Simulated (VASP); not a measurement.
# TaO3 in VASP: a series of runs

Runs on TaO3. Level: PBE+D3(BJ). Tasks: single point.

All numbers are computed with VASP 6.6.1; they aren't measurements. Logs are shortened: lines on timing, memory, paths and dates and some standing lists are left out, and cuts for length are marked.

## 1. The cell of the first run

The cell holds a slab with vacuum, 4 atoms: a = 3.029 Å, b = 3.029 Å, c = 19.254 Å, α = 90.00°, β = 90.00°, γ = 120.00°.

## 2. Single point, PBE+D3(BJ), collinear spin

The input, INCAR:

```
SYSTEM = TaO3
PREC = Accurate
ENCUT = 520
EDIFF = 1E-6
ISMEAR = 0
SIGMA = 0.1
LREAL = .FALSE.
LASPH = .TRUE.
NELM = 200
ALGO = Normal
ISIF = 2
LWAVE = .FALSE.
LCHARG = .FALSE.
ISPIN = 2
MAGMOM = 0 0 0 2
LORBIT = 11
LMAXMIX = 4
LDIPOL = .TRUE.
IDIPOL = 3
DIPOL = 0.5 0.5 0.300
GGA = PE
IVDW = 12
NBANDS = 26
GGA_COMPAT = .FALSE.
NELMDL = -8
```

The input, KPOINTS:

```
Automatic mesh
0
G
  9 9 1
  0 0 0
```

The input, POSCAR:

```
TaO3
1.0
    3.0290624782      0.0000000000      0.0000000000
   -1.5145312391      2.6232450558      0.0000000000
    0.0000000000      0.0000000000     19.2535936247
Ta O
1 3
Direct
    0.0000000000      0.0000000000      0.2662773980
    0.3333333333      0.6666666667      0.3248013720
    0.6666666667      0.3333333333      0.2077534240
    1.1111111111     -0.1111111111      0.4011507553
```

Potentials or basis: VASP PAW PBE potentials, release 64 (Ta_pv, O).

The run is started by

```sh
> cat potpaw_PBE.64/Ta_pv/POTCAR potpaw_PBE.64/O/POTCAR > POTCAR
> mpirun -np 1 vasp_std > vasp.out
```

OUTCAR:

```text
SYSTEM = TaO3
   PREC = Accurate
   ENCUT = 520
   EDIFF = 1E-6
   ISMEAR = 0
   LREAL = .FALSE.
   LASPH = .TRUE.
   NELM = 200
   ISIF = 2
   ISPIN = 2
   LORBIT = 11
   GGA = PE
   IVDW = 12
   NELMDL = -8
 IVDW          = 12

 ion  position               nearest neighbor table
   1  0.000  0.000  0.266-   3 2.08   2 2.08   3 2.08   2 2.08   3 2.08   2 2.08   4 2.66
   2  0.333  0.667  0.325-   4 1.88   1 2.08   1 2.08   1 2.08
   3  0.667  0.333  0.208-   1 2.08   1 2.08   1 2.08
   4  0.111  0.889  0.401-   2 1.88   1 2.66

  LATTYP: Found a hexagonal cell.
 ALAT       =     3.0290624782
 C/A-ratio  =     6.3562880473

  Lattice vectors:

 A1 = (   3.0290624782,   0.0000000000,   0.0000000000)
 A2 = (  -1.5145312391,   2.6232450558,   0.0000000000)
 A3 = (   0.0000000000,   0.0000000000,  19.2535936247)

Analysis of symmetry for initial positions (statically):
=====================================================================
 Subroutine PRICEL returns:
 Original cell was already a primitive cell.

 Routine SETGRP: Setting up the symmetry group for a
 hexagonal supercell.

 Subroutine GETGRP returns: Found  2 space group operations
 (whereof  2 operations were pure point group operations)
 out of a pool of 24 trial point group operations.

The static configuration has the point symmetry C_1h.

Analysis of symmetry for dynamics (positions and initial velocities):
=====================================================================
 Subroutine PRICEL returns:
 Original cell was already a primitive cell.

 Routine SETGRP: Setting up the symmetry group for a
 hexagonal supercell.

 Subroutine GETGRP returns: Found  2 space group operations
 (whereof  2 operations were pure point group operations)
 out of a pool of 24 trial point group operations.

The dynamic configuration has the point symmetry C_1h.

Analysis of structural, dynamic, and magnetic symmetry:
=====================================================================
 Subroutine PRICEL returns:
 Original cell was already a primitive cell.

 Routine SETGRP: Setting up the symmetry group for a
 hexagonal supercell.

 Subroutine GETGRP returns: Found  2 space group operations
 (whereof  2 operations were pure point group operations)
 out of a pool of 24 trial point group operations.

The overall configuration has the point symmetry C_1h.

 Subroutine INISYM returns: Found  2 space group operations
 (whereof  2 operations are pure point group operations),
 and found     1 'primitive' translations

[... 134 lines left out ...]

 dipolmoment           0.000000      0.000000     -0.026416 electrons x Angstroem

 number of electron      29.0000009 magnetization       1.1889515

 dipolmoment           0.000000      0.000000      0.129566 electrons x Angstroem

 Free energy of the ion-electron system (eV)
  ---------------------------------------------------
  ext. energy  EPLUGINS =         0.00000000
  ---------------------------------------------------
  free energy    TOTEN  =       -30.61729716 eV

  energy without entropy =      -30.60904809  energy(sigma->0) =      -30.61317262

 E-fermi :  -3.3293     XC(G=0):  -3.8661

 val. band max:       -3.3386128018   @ k =   0.1111  -0.0000   0.0000
 cond. band min:      -3.3203175775   @ k =  -0.1111   0.3333   0.0000
 fundamental gap:      0.0182952243
 Fermi energy:        -3.3292597918

 spin component 1

 k-point     1 :       0.0000    0.0000    0.0000
  band No.  band energies     occupation
      1     -39.8488      1.00000
      2     -39.5298      1.00000
      3     -39.5258      1.00000
      4     -24.8512      1.00000
      5     -23.1883      1.00000
      6     -20.7099      1.00000
[... 685 lines left out ...]
     25       8.3814      0.00000
     26       8.5756      0.00000

 [... further k-points ...]

 spin component 2

 k-point     1 :       0.0000    0.0000    0.0000
  band No.  band energies     occupation
      1     -40.0404      1.00000
      2     -39.7048      1.00000
      3     -39.6673      1.00000
      4     -24.7417      1.00000
      5     -23.0356      1.00000
      6     -18.5815      1.00000
[... 685 lines left out ...]
     25       8.2635      0.00000
     26       8.4982      0.00000

 [... further k-points ...]

------------------------ aborting loop because EDIFF is reached ----------------------------------------

 vacuum level on the upper side and lower side of the slab       (xc-potential included)         1.432        -1.437

 Edisp (eV)   -0.54662

 E8    (eV) :    -0.2322

  FORCE on cell =-STRESS in cart. coord.  units (eV):
  Direction    XX          YY          ZZ          XY          YZ          ZX
  --------------------------------------------------------------------------------------
  -------------------------------------------------------------------------------------
  Total       3.56860     2.08195    -2.55236    -1.28748     0.90439    -1.56646
  in kB      37.37229    21.80327   -26.72966   -13.48317     9.47121   -16.40481
  external pressure =       10.82 kB  Pullay stress =        0.00 kB

 VOLUME and BASIS-vectors are now :
 -----------------------------------------------------------------------------
  energy-cutoff  :      520.00
  volume of cell :      152.99
      direct lattice vectors                 reciprocal lattice vectors
     3.029062478  0.000000000  0.000000000     0.330135151  0.190603619  0.000000000
    -1.514531239  2.623245056  0.000000000     0.000000000  0.381207237  0.000000000
     0.000000000  0.000000000 19.253593625     0.000000000  0.000000000  0.051938356

 POSITION                                       TOTAL-FORCE (eV/Angst)
 -----------------------------------------------------------------------------------
      0.00000      0.00000      5.12680        -0.355658      0.205339      2.297080
     -0.00000      1.74883      6.25359         0.676496     -0.390575     -2.823804
      1.51453      0.87442      4.00000         0.401530     -0.231824      0.179149
     -1.00969      2.33177      7.72359        -0.722369      0.417060      0.347575
 -----------------------------------------------------------------------------------
    total drift:                                0.000202     -0.000117     -0.000935

  FREE ENERGIE OF THE ION-ELECTRON SYSTEM (eV)
  ---------------------------------------------------
  free  energy   TOTEN  =       -31.1639171712 eV

  energy  without entropy=      -31.1556681042  energy(sigma->0) =      -31.15979264

 vacuum level on the upper side and lower side of the slab         4.570         1.654

 total charge

# of ion       s       p       d       tot
------------------------------------------
    1        0.305   6.273   2.238   8.816
    2        1.597   3.393   0.000   4.990
    3        1.572   3.463   0.000   5.035
    4        1.632   2.999   0.000   4.630
--------------------------------------------------
tot          5.107  16.127   2.238  23.472

 magnetization (x)

# of ion       s       p       d       tot
------------------------------------------
    1       -0.004   0.001  -0.246  -0.249
    2        0.017   0.034   0.000   0.051
    3       -0.000  -0.013   0.000  -0.013
    4        0.013   1.198   0.000   1.211
--------------------------------------------------
tot          0.026   1.220  -0.246   1.000
```

OSZICAR:

```text
N       E                     dE             d eps       ncg     rms          rms(c)
DAV:   1     0.215169170391E+03    0.21517E+03   -0.14163E+04  2960   0.913E+02
DAV:   2    -0.173956668099E+02   -0.23256E+03   -0.21854E+03  3490   0.253E+02
DAV:   3    -0.365892901407E+02   -0.19194E+02   -0.18867E+02  3348   0.712E+01
[... 28 lines left out ...]
DAV:  32    -0.306172745326E+02   -0.48315E-04   -0.91108E-07  2388   0.424E-03    0.167E-03
DAV:  33    -0.306172930562E+02   -0.18524E-04   -0.56328E-07  2190   0.279E-03    0.100E-03
DAV:  34    -0.306172950506E+02   -0.19944E-05   -0.14475E-07  2168   0.153E-03    0.959E-04
DAV:  35    -0.306172963255E+02   -0.12750E-05   -0.84216E-08  2146   0.117E-03    0.386E-04
DAV:  36    -0.306172971562E+02   -0.83070E-06   -0.44390E-08  2060   0.846E-04
   1 F= -.31163917E+02 E0= -.31159793E+02  d E =-.824907E-02  mag=     1.1889
```

Wall time 9.9 min (1 thread of Oxide Virtual Turin-like, shared host); peak memory 0.4 GiB.

What came out:

```
Free energy                                           : -31.1639 eV
Largest force                                         : 2.930 eV/Å
Net moment                                            : 1.19 μB per cell
Site moments                                          : Ta -0.25; O +0.05, -0.01, +1.21 μB
Valence electrons inside the program's atomic spheres : Ta 8.82; O 4.99, 5.04, 4.63
Dispersion energy per atom                            : -0.137 eV
```

Forces in eV/Å, atoms in the order of the input:
```
Ta  -0.356  0.205  2.297
O    0.676 -0.391 -2.824
O    0.402 -0.232  0.179
O   -0.722  0.417  0.348
```

Caveat: spin-orbit coupling is left out, which moves the levels of the heavy elements.

## 3. Single point, PBE+D3(BJ), collinear spin

The input, INCAR:

```
PREC = Accurate
ENCUT = 520
EDIFF = 1E-6
ISMEAR = 0
SIGMA = 0.1
LREAL = False
LASPH = True
NELM = 200
ALGO = Normal
ISIF = 2
LWAVE = False
LCHARG = True
ISPIN = 2
MAGMOM = 0 0 0 2
LORBIT = 11
LMAXMIX = 4
LDIPOL = True
IDIPOL = 3
DIPOL = 0.5 0.5 0.312
GGA = PE
IVDW = 12
LELF = True
LVHAR = True
LVACPOTAV = True
NBANDS = 26
GGA_COMPAT = False
NELMDL = -8
```

The input, KPOINTS:

```
Automatic mesh
0
Gamma
  9 9 1
```

POSCAR: that of step 2 with these lines changed.

```diff
@@ -11,2 +11,2 @@
     0.6666666667      0.3333333333      0.2077534240
-    1.1111111111     -0.1111111111      0.4011507553
+    1.1111111111     -0.1111111111      0.4478952757
```

Potentials or basis: VASP PAW PBE potentials, release 64 (Ta_pv, O).

The run is started by

```sh
> cat potpaw_PBE.64/Ta_pv/POTCAR potpaw_PBE.64/O/POTCAR > POTCAR
> mpirun -np 1 vasp_std > vasp.out
```

It took 13 min on 1 thread of Oxide Virtual Turin-like, shared host; peak memory 0.4 GiB.

It converged, with:

| Item | Value |
| --- | --- |
| Free energy | -31.3516 eV |
| Largest force | 0.606 eV/Å |
| Net moment | 1.88 μB per cell |
| Site moments | Ta -0.03; O +0.01, -0.00, +1.55 μB |
| Valence electrons inside the program's atomic spheres | Ta 8.81; O 5.01, 5.03, 4.55 |
| Dispersion energy per atom | -0.128 eV |

Forces in eV/Å, atoms in the order of the input:
```
Ta  -0.051  0.030  0.603
O    0.025 -0.015 -0.537
O    0.037 -0.021 -0.055
O   -0.011  0.007 -0.011
```

Levels at points of the mesh, in eV from the Fermi level:
Spin up:
```tsv
k point	band 11	band 12	band 13	band 14	band 15	band 16	band 17	band 18	band 19	band 20
(0.00, 0.00, 0.00)	-3.94	-3.93	-3.19	-2.11	-1.87	0.21	0.22	1.73	3.14	5.08
```
Spin down:
```
           k point  band 11  band 12  band 13  band 14  band 15  band 16  band 17  band 18
(0.00, 0.00, 0.00)    -3.93    -3.93    -0.19     0.17     0.18     1.10     1.11     1.74
```

Caveat: spin-orbit coupling is left out, which moves the levels of the heavy elements.

## 4. Single point, PBE+D3(BJ), collinear spin

The input, INCAR:

```
SYSTEM = TaO3
ALGO = Normal ; DIPOL = 0.5 0.5 0.295
EDIFF = 1E-6 ; ENCUT = 520
GGA = PE ; GGA_COMPAT = .False.
IDIPOL = 3 ; ISIF = 2
ISMEAR = 0 ; ISPIN = 2
IVDW = 12 ; LASPH = .True.
LCHARG = .False. ; LDIPOL = .True.
LMAXMIX = 4 ; LORBIT = 11
LREAL = .False. ; LWAVE = .False.
MAGMOM = 0 0 0 2 ; NBANDS = 26
NELM = 200 ; NELMDL = -8
PREC = Accurate ; SIGMA = 0.1
```

The input, KPOINTS:

```
k-points
0
Gamma
  9 9 1
  0 0 0
```

POSCAR: that of step 3 with these lines changed.

```diff
@@ -11,2 +11,2 @@
     0.6666666667      0.3333333333      0.2077534240
-    1.1111111111     -0.1111111111      0.4478952757
+    1.2222222222     -0.2222222222      0.3824529471
```

Potentials or basis: VASP PAW PBE potentials, release 64 (Ta_pv, O).

The run is started by

```sh
> cat potpaw_PBE.64/Ta_pv/POTCAR potpaw_PBE.64/O/POTCAR > POTCAR
> mpirun -np 1 vasp_std > vasp.out
```

OUTCAR:

```text
SYSTEM = TaO3
   EDIFF = 1E-6
   ENCUT = 520
   GGA = PE
   ISIF = 2
   ISMEAR = 0
   ISPIN = 2
   IVDW = 12
   LASPH = .True.
   LORBIT = 11
   LREAL = .False.
   NELM = 200
   NELMDL = -8
   PREC = Accurate
 IVDW          = 12

 ion  position               nearest neighbor table
   1  0.000  0.000  0.266-   3 2.08   2 2.08   3 2.08   2 2.08   3 2.08   2 2.08   4 2.52
   2  0.333  0.667  0.325-   4 1.25   1 2.08   1 2.08   1 2.08
   3  0.667  0.333  0.208-   1 2.08   1 2.08   1 2.08
   4  0.222  0.778  0.382-   2 1.25   1 2.52

  LATTYP: Found a hexagonal cell.
 ALAT       =     3.0290624782
 C/A-ratio  =     6.3562880473

[... 1632 lines left out ...]
    -1.514531239  2.623245056  0.000000000     0.000000000  0.381207237  0.000000000
     0.000000000  0.000000000 19.253593625     0.000000000  0.000000000  0.051938356

 POSITION                                       TOTAL-FORCE (eV/Angst)
 -----------------------------------------------------------------------------------
      0.00000      0.00000      5.12680        -1.124779      0.649392     -0.922193
     -0.00000      1.74883      6.25359         3.784086     -2.184743     -4.903202
      1.51453      0.87442      4.00000         1.042860     -0.602095      0.255649
     -0.50484      2.04030      7.36359        -3.702166      2.137446      5.569747
 -----------------------------------------------------------------------------------
    total drift:                                0.000243     -0.000140     -0.000662

  FREE ENERGIE OF THE ION-ELECTRON SYSTEM (eV)
  ---------------------------------------------------
  free  energy   TOTEN  =       -30.6807170513 eV

  energy  without entropy=      -30.6676772774  energy(sigma->0) =      -30.67419716

 vacuum level on the upper side and lower side of the slab         3.940         2.026

 total charge

# of ion       s       p       d       tot
------------------------------------------
    1        0.287   6.247   2.386   8.919
    2        1.564   3.587   0.000   5.151
    3        1.572   3.451   0.000   5.023
    4        1.614   3.368   0.000   4.982
--------------------------------------------------
tot          5.036  16.653   2.386  24.075

 magnetization (x)

# of ion       s       p       d       tot
------------------------------------------
    1        0.000   0.000   0.000   0.000
    2        0.000   0.000   0.000   0.000
    3        0.000   0.000   0.000   0.000
    4        0.000   0.000   0.000   0.000
--------------------------------------------------
tot          0.000   0.000   0.000   0.000
```

OSZICAR:

```text
N       E                     dE             d eps       ncg     rms          rms(c)
DAV:   1     0.221524682935E+03    0.22152E+03   -0.14311E+04  2984   0.913E+02
DAV:   2    -0.146409976959E+02   -0.23617E+03   -0.22322E+03  3418   0.257E+02
DAV:   3    -0.336083703702E+02   -0.18967E+02   -0.18629E+02  3414   0.714E+01
[... 28 lines left out ...]
DAV:  32    -0.301382535251E+02   -0.10029E-04   -0.49198E-07  2258   0.370E-03    0.700E-04
DAV:  33    -0.301382592014E+02   -0.56763E-05   -0.21193E-07  2220   0.237E-03    0.409E-04
DAV:  34    -0.301382630936E+02   -0.38922E-05   -0.96666E-08  2116   0.148E-03    0.290E-04
DAV:  35    -0.301382666551E+02   -0.35615E-05   -0.92123E-08  1998   0.100E-03    0.180E-04
DAV:  36    -0.301382672531E+02   -0.59799E-06   -0.20756E-08  2188   0.530E-04
   1 F= -.30680717E+02 E0= -.30674197E+02  d E =-.130398E-01  mag=     0.0002
```

stdout:

```text
POSCAR found type information on POSCAR TaO
 POSCAR found :  2 types and       4 ions
 scaLAPACK will be used
 LDA part: xc-table for (Slater+PW92), standard interpolation
 POSCAR, INCAR and KPOINTS ok, starting setup
 FFT: planning ... GRIDC
 FFT: planning ... GRID_SOFT
 FFT: planning ... GRID
 WAVECAR not read
 entering main loop
```

Run time: 8.8 min. Hardware: 1 thread of Oxide Virtual Turin-like, shared host; peak memory 0.39 GiB.

What came out:

- Free energy: -30.6807 eV
- Largest force: 7.021 eV/Å
- Net moment: 0.00 μB per cell
- Valence electrons inside the program's atomic spheres: Ta 8.92; O 5.15, 5.02, 4.98
- Dispersion energy per atom: -0.136 eV

Forces on the atoms (eV/Å):
```
Ta  -1.125  0.649 -0.922
O    3.784 -2.185 -4.903
O    1.043 -0.602  0.256
O   -3.702  2.137  5.570
```

Levels at points of the mesh, in eV from the Fermi level:
Spin up:
| k point | band 11 | band 12 | band 13 | band 14 | band 15 | band 16 | band 17 | band 18 |
| --- | --- | --- | --- | --- | --- | --- | --- | --- |
| (0.00, 0.00, 0.00) | -5.38 | -5.29 | -2.27 | -0.74 | 0.00 | 0.03 | 1.37 | 3.00 |
Spin down:
```csv
k point,band 10,band 11,band 12,band 13,band 14,band 15,band 16,band 17,band 18,band 19
"(0.00, 0.00, 0.00)",-6.03,-5.38,-5.29,-2.27,-0.74,0.00,0.03,1.37,3.00,4.31
```

Caveat: the standard files for N, O and F lose accuracy on very short bonds; spin-orbit coupling is left out, which moves the levels of the heavy elements.

## 5. The runs side by side

| cell | gap on the mesh (eV) | moment (μB) | largest force (eV/Å) |
| --- | --- | --- | --- |
| as given, atomic positions A | none | 1.19 | 2.93 |
| as given, atomic positions B | none | 1.88 | 0.61 |
| as given, atomic positions C | none | 0.00 | 7.02 |

Alike in all rows: task single point; level PBE+D3(BJ); potentials or basis VASP PAW PBE potentials, release 64 (Ta_pv, O); spin collinear; k mesh 9 × 9 × 1; cutoff (eV) 520; smearing gaussian 0.1 eV.

Caveats: spin-orbit coupling is left out, which moves the levels of the heavy elements; the standard files for N, O and F lose accuracy on very short bonds (at least some runs).

Total energies depend on the potentials used, so only differences within one code and one set of settings carry meaning.

The gap in the log of VASP goes by the Fermi energy; the results here count the filled bands.